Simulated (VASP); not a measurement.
# C (C2/m) in VASP: a series of runs

The runs below take C through single point, with PBEsol+D3(BJ).

Program: VASP 6.6.1. These are calculated values, not measurements. Logs are shortened: lines on timing, memory, paths and dates and some standing lists are left out, and cuts for length are marked.

**1. The cell of the first run**

The structure is monoclinic, space group C2/m (No. 12). The conventional cell has a = 4.258 Å, b = 2.458 Å, c = 3.577 Å, α = 90.00°, β = 113.38°, γ = 90.00°. C (site symmetry m) has 3 C at 1.38 to 1.50 Å within 1.8 Å.

**2. Single point, PBEsol+D3(BJ) (atoms displaced along several vibrational modes)**

The input, INCAR:

```
SYSTEM = C
ALGO = Normal
EDIFF = 1E-7
ENCUT = 520
GGA = PS
ISIF = 2
ISMEAR = 0
IVDW = 12
LASPH = .True.
LCHARG = .False.
LREAL = .False.
LWAVE = .False.
NBANDS = 11
NELM = 60
PREC = Accurate
SIGMA = 0.05
```

The input, KPOINTS:

```
k-points
0
Gamma
  15 15 15
  0 0 0
```

The input, POSCAR:

```
C
1.0
    1.2290461105      0.7095901028      3.2829684898
   -1.2290461105      0.7095901028      3.2829684898
    0.0000000000     -1.4191802055      3.2829684898
C
2
Direct
    0.1791973433      0.1791973433      0.1510120573
    0.8208026567      0.8208026567      0.8489879427
```

Potentials or basis: VASP PAW PBE potentials, release 64 (C).

On the command line:

```
$ cat potpaw_PBE.64/C/POTCAR > POTCAR
$ mpirun -np 1 vasp_std > vasp.out
```

OUTCAR:

```text
SYSTEM = C
   EDIFF = 1E-7
   ENCUT = 520
   GGA = PS
   ISIF = 2
   ISMEAR = 0
   IVDW = 12
   LASPH = .True.
   LREAL = .False.
   NELM = 60
   PREC = Accurate
 IVDW          = 12

 ion  position               nearest neighbor table
   1  0.179  0.179  0.151-   2 1.38   2 1.38   2 1.50
   2  0.821  0.821  0.849-   1 1.38   1 1.38   1 1.50

  LATTYP: Found a trigonal (rhomboedric) cell.
 ALAT       =     3.5765842029
 COS(alpha) =     0.7638274378

  Lattice vectors:

 A1 = (   1.2290461105,   0.7095901028,   3.2829684898)
 A2 = (  -1.2290461105,   0.7095901028,   3.2829684898)
 A3 = (   0.0000000000,  -1.4191802055,   3.2829684898)

Analysis of symmetry for initial positions (statically):
=====================================================================
 Subroutine PRICEL returns:
 Original cell was already a primitive cell.

 Routine SETGRP: Setting up the symmetry group for a
 trigonal (rhombohedral) supercell.

 Subroutine GETGRP returns: Found  4 space group operations
 (whereof  4 operations were pure point group operations)
 out of a pool of 12 trial point group operations.

The static configuration has the point symmetry C_2h.

Analysis of symmetry for dynamics (positions and initial velocities):
=====================================================================
 Subroutine PRICEL returns:
 Original cell was already a primitive cell.

 Routine SETGRP: Setting up the symmetry group for a
 trigonal (rhombohedral) supercell.

 Subroutine GETGRP returns: Found  4 space group operations
 (whereof  4 operations were pure point group operations)
 out of a pool of 12 trial point group operations.

The dynamic configuration has the point symmetry C_2h.

 Subroutine INISYM returns: Found  4 space group operations
 (whereof  4 operations are pure point group operations),
 and found     1 'primitive' translations

----------------------------------------------------------------------------------------

                                     Primitive cell

  volume of cell :      17.1788

  direct lattice vectors                    reciprocal lattice vectors
     1.229046110  0.709590103  3.282968490     0.406819562  0.234877383  0.101534125
    -1.229046110  0.709590103  3.282968490    -0.406819562  0.234877383  0.101534125
     0.000000000 -1.419180206  3.282968490     0.000000000 -0.469754767  0.101534125

  length of vectors
     3.576584203  3.576584203  3.576584203     0.480602455  0.480602455  0.480602455
[... 88 lines left out ...]
   ISYM   =      2    0-nonsym 1-usesym 2-fastsym
   POTIM  = 0.5000    time-step for ionic-motion
   TEBEG  =    0.0;   TEEND  =   0.0 temperature during run
   PSTRESS=    0.0 pullay stress
   NELECT =       8.0000    total number of electrons
   NUPDOWN=      -1.0000    fix difference up-down
   EMIN   =  10.00;   EMAX   =-10.00  energy-range for DOS
   EFERMI =   0.00;   METHOD = LEGACY
   ISMEAR =     0;   SIGMA  =   0.05  broadening in eV -4-tet -1-fermi 0-gaus
   EFERMI_NEDOS =   21; number of points for ismear=-14 and -15
   IALGO  =     38    algorithm
   IMIX   =      4    mixing-type and parameters
     AMIX     =   0.40;   BMIX     =  1.00
     AMIX_MAG =   1.60;   BMIX_MAG =  1.00
  volume/ion in A,a.u.               =       8.59        57.96
  Fermi-wavevector in a.u.,A,eV,Ry     =   1.268938  2.397944 21.908137  1.610203
  Thomas-Fermi vector in A             =   2.402006
   LORBIT       =      0    0 simple, 1 ext, 2 COOP (PROOUT), +10 PAW based schemes
   GGA     = PS    functional components
   LHFCALC =     F    Hartree Fock is set to
   AEXX    =    0.0000 exact exchange contribution
   IVDW    =    12    specifies the selected vdW correction
   LEPSILON=     F    determine dielectric tensor
   LRPA    =     F    only Hartree local field effects (RPA)
 non-spin polarized calculation
 Gauss-broadening in eV      SIGMA  =   0.05
  energy-cutoff  :      520.00
  volume of cell :       17.18
 maximum number of plane-waves:       476
   NGX = 13   NGY = 13   NGZ = 13

 number of electron       8.0000000 magnetization

 Free energy of the ion-electron system (eV)
  ---------------------------------------------------
  ext. energy  EPLUGINS =         0.00000000
  ---------------------------------------------------
  free energy    TOTEN  =       -19.08438911 eV

  energy without entropy =      -19.08438906  energy(sigma->0) =      -19.08438909

 E-fermi :   4.7860     XC(G=0): -10.7184

 val. band max:        4.6501946136   @ k =   0.2000  -0.1333  -0.4667
 cond. band min:       4.9217878800   @ k =   0.2000  -0.1333  -0.4667
 fundamental gap:      0.2715932665
 Fermi energy:         4.7859902542

 k-point     1 :       0.0000    0.0000    0.0000
  band No.  band energies     occupation
      1     -14.8677      2.00000
      2      -1.6546      2.00000
      3       0.7382      2.00000
      4       3.1827      2.00000
      5       8.9562      0.00000
      6      11.6852      0.00000
      7      14.8590      0.00000
      8      16.4383      0.00000
      9      17.8321      0.00000
     10      27.3771      0.00000
     11      30.6939      0.00000
[... 309 lines left out ...]
 k-point    24 :       0.2667    0.0667   -0.0000
  band No.  band energies     occupation
      1     -13.4565      2.00000
      2      -2.4864      2.00000
      3      -0.4203      2.00000
      4       0.1983      2.00000
      5      11.0004      0.00000
      6      12.6830      0.00000
      7      13.1936      0.00000
      8      17.6050      0.00000
      9      20.6129      0.00000
     10      23.5979      0.00000
     11      27.9156      0.00000

 [... further k-points ...]

------------------------ aborting loop because EDIFF is reached ----------------------------------------

 Edisp (eV)   -0.22539

 E8    (eV) :    -0.1096

  FORCE on cell =-STRESS in cart. coord.  units (eV):
  Direction    XX          YY          ZZ          XY          YZ          ZX
  --------------------------------------------------------------------------------------
  -------------------------------------------------------------------------------------
  Total       1.47321    -0.38849    -0.04432     0.00000    -0.24149     0.00000
  in kB     137.39866   -36.23240    -4.13322     0.00000   -22.52252     0.00000
  external pressure =       32.34 kB  Pullay stress =        0.00 kB

 VOLUME and BASIS-vectors are now :
 -----------------------------------------------------------------------------
  energy-cutoff  :      520.00
  volume of cell :       17.18
      direct lattice vectors                 reciprocal lattice vectors
     1.229046110  0.709590103  3.282968490     0.406819562  0.234877383  0.101534125
    -1.229046110  0.709590103  3.282968490    -0.406819562  0.234877383  0.101534125
     0.000000000 -1.419180206  3.282968490     0.000000000 -0.469754767  0.101534125

 POSITION                                       TOTAL-FORCE (eV/Angst)
 -----------------------------------------------------------------------------------
      0.00000      0.04000      1.67237         0.000000     -3.934408     -0.999180
      0.00000     -0.04000      8.17654         0.000000      3.934408      0.999180
 -----------------------------------------------------------------------------------
    total drift:                               -0.000000      0.000000     -0.000000

  FREE ENERGIE OF THE ION-ELECTRON SYSTEM (eV)
  ---------------------------------------------------
  free  energy   TOTEN  =       -19.3097756493 eV

  energy  without entropy=      -19.3097756075  energy(sigma->0) =      -19.30977563
```

OSZICAR:

```text
N       E                     dE             d eps       ncg     rms          rms(c)
DAV:   1     0.518504088824E+01    0.51850E+01   -0.45656E+03 20531   0.665E+02
DAV:   2    -0.196993917446E+02   -0.24884E+02   -0.23479E+02 26015   0.131E+02
DAV:   3    -0.202908569542E+02   -0.59147E+00   -0.59022E+00 24718   0.168E+01
DAV:   4    -0.202929371811E+02   -0.20802E-02   -0.20801E-02 23043   0.124E+00
DAV:   5    -0.202929445361E+02   -0.73550E-05   -0.73549E-05 25166   0.682E-02    0.649E+00
DAV:   6    -0.193713906751E+02    0.92155E+00   -0.80637E-01 23259   0.519E+00    0.373E+00
DAV:   7    -0.190830243912E+02    0.28837E+00   -0.86406E-01 23865   0.544E+00    0.989E-01
DAV:   8    -0.190846075918E+02   -0.15832E-02   -0.18771E-02 22293   0.904E-01    0.125E-01
DAV:   9    -0.190843522058E+02    0.25539E-03   -0.63435E-04 23956   0.157E-01    0.543E-02
DAV:  10    -0.190843884169E+02   -0.36211E-04   -0.75144E-05 23139   0.623E-02    0.235E-02
DAV:  11    -0.190843889749E+02   -0.55801E-06   -0.40730E-06 23656   0.128E-02    0.370E-03
DAV:  12    -0.190843891145E+02   -0.13961E-06   -0.29357E-07 23081   0.411E-03    0.114E-03
DAV:  13    -0.190843891060E+02    0.85923E-08   -0.27166E-08 19593   0.117E-03
   1 F= -.19309776E+02 E0= -.19309776E+02  d E =-.418532E-07
```

Wall time 98 s (1 thread of Intel Xeon 6975P-C (Granite Rapids), shared host); peak memory 0.27 GiB.

What came out:

| Item | Value |
| --- | --- |
| Free energy | -19.3098 eV |
| Pressure | 3.2 GPa |
| Largest force | 4.059 eV/Å |
| Dispersion energy per atom | -0.113 eV |

Forces in eV/Å, atoms in the order of the input:
```
C    0.000 -3.934 -0.999
C    0.000  3.934  0.999
```

Caveat: the cell differs from its parent crystal (atoms displaced along several vibrational modes); the stress differs along the axes, from -4 to 14 GPa; the PAW data sets were made with another functional, which shifts forces and pressure a little.

**3. Single point, PBEsol+D3(BJ) (atoms displaced along several vibrational modes)**

The input, INCAR:

```
PREC = Accurate ; ENCUT = 520
EDIFF = 1E-7 ; ISMEAR = 0
SIGMA = 0.05 ; LREAL = F
LASPH = T ; NELM = 80
ALGO = Normal ; ISIF = 2
LWAVE = F ; LCHARG = F
GGA = PS ; IVDW = 12
NBANDS = 11
```

The input, KPOINTS:

```
Automatic mesh
0
Gamma
  15 15 15
```

The input, POSCAR:

```
C
1.0
    1.2290461105      0.7095901028      3.2829684898
   -1.2290461105      0.7095901028      3.2829684898
    0.0000000000     -1.4191802055      3.2829684898
C
2
Direct
    0.1663329697      0.1663329697      0.1381476836
    0.8336670303      0.8336670303      0.8618523164
```

Potentials or basis: VASP PAW PBE potentials, release 64 (C).

On the command line:

```
$ cat potpaw_PBE.64/C/POTCAR > POTCAR
$ mpirun -np 1 vasp_std > vasp.out
```

Run time: 99 s. Hardware: 1 thread of Intel Xeon 6975P-C (Granite Rapids), shared host; peak memory 0.27 GiB.

It converged, with:

```yaml
Free_energy: -19.0557 eV
Pressure: 0.8 GPa
Largest_force: 4.762 eV/Å
Dispersion_energy_per_atom: -0.113 eV
```

Forces in eV/Å, atoms in the order of the input:
```
C    0.000 -3.701  2.995
C    0.000  3.701 -2.995
```

Stress tensor (GPa, compression positive):
```
11.99  0.00  0.00
 0.00 -2.79  6.50
 0.00  6.50 -6.71
```

Caveat: the cell differs from its parent crystal (atoms displaced along several vibrational modes); the stress differs along the axes, from -7 to 12 GPa; the PAW data sets were made with another functional, which shifts forces and pressure a little.

**4. Single point, PBEsol+D3(BJ) (atoms displaced along several vibrational modes)**

The input, INCAR:

```
SYSTEM = C
  PREC = Accurate
  ENCUT = 520
  EDIFF = 1E-6
  ISMEAR = 0
  SIGMA = 0.05
  LREAL = .False.
  LASPH = .True.
  NELM = 60
  ALGO = Normal
  ISIF = 2
  LWAVE = .False.
  LCHARG = .True.
  GGA = PS
  IVDW = 12
  LELF = .True.
  LVHAR = .True.
  NBANDS = 11
```

The input, KPOINTS:

```
regular mesh
0
Gamma
  15 15 15
  0 0 0
```

The input, POSCAR:

```
C
1.0
    1.2290461105      0.7095901028      3.2829684898
   -1.2290461105      0.7095901028      3.2829684898
    0.0000000000     -1.4191802055      3.2829684898
C
2
Direct
    0.1683131786      0.1683131786      0.1824058217
    0.8316868214      0.8316868214      0.8175941783
```

On the command line:

```
$ cat potpaw_PBE.64/C/POTCAR > POTCAR
$ mpirun -np 1 vasp_std > vasp.out
```

It took 87 s on 1 thread of Intel Xeon 6975P-C (Granite Rapids), shared host; peak memory 0.27 GiB.

The run converged. Its results:

```yaml
Free_energy: -19.3299 eV
Pressure: 0.5 GPa
Largest_force: 3.045 eV/Å
Dispersion_energy_per_atom: -0.113 eV
```

Forces in eV/Å, atoms in the order of the input:
```
C    0.000  2.232 -2.072
C    0.000 -2.232  2.072
```

Stress tensor (GPa, compression positive):
```
-2.60  0.00  0.00
 0.00  6.49  2.66
 0.00  2.66 -2.30
```

Caveat: the cell differs from its parent crystal (atoms displaced along several vibrational modes); the stress differs along the axes, from -3 to 6 GPa; the PAW data sets were made with another functional, which shifts forces and pressure a little.

**5. Summary**

| cell | pressure (GPa) | largest force (eV/Å) |
| --- | --- | --- |
| as given, atomic positions A | 3.2 | 4.06 |
| as given, atomic positions B | 0.8 | 4.76 |
| as given, atomic positions C | 0.5 | 3.05 |

Alike in all rows: task single point; level PBEsol+D3(BJ); potentials or basis VASP PAW PBE potentials, release 64 (C); no spin polarisation; k mesh 15 × 15 × 15; cutoff (eV) 520; smearing gaussian 0.05 eV.

Caveats: the PAW data sets were made with another functional, which shifts forces and pressure a little; the stress differs along the axes, from -4 to 14 GPa (at least some runs); the stress differs along the axes, from -7 to 12 GPa (at least some runs); the stress differs along the axes, from -3 to 6 GPa (at least some runs).

Absolute energies hang on the potentials; compare differences alone.
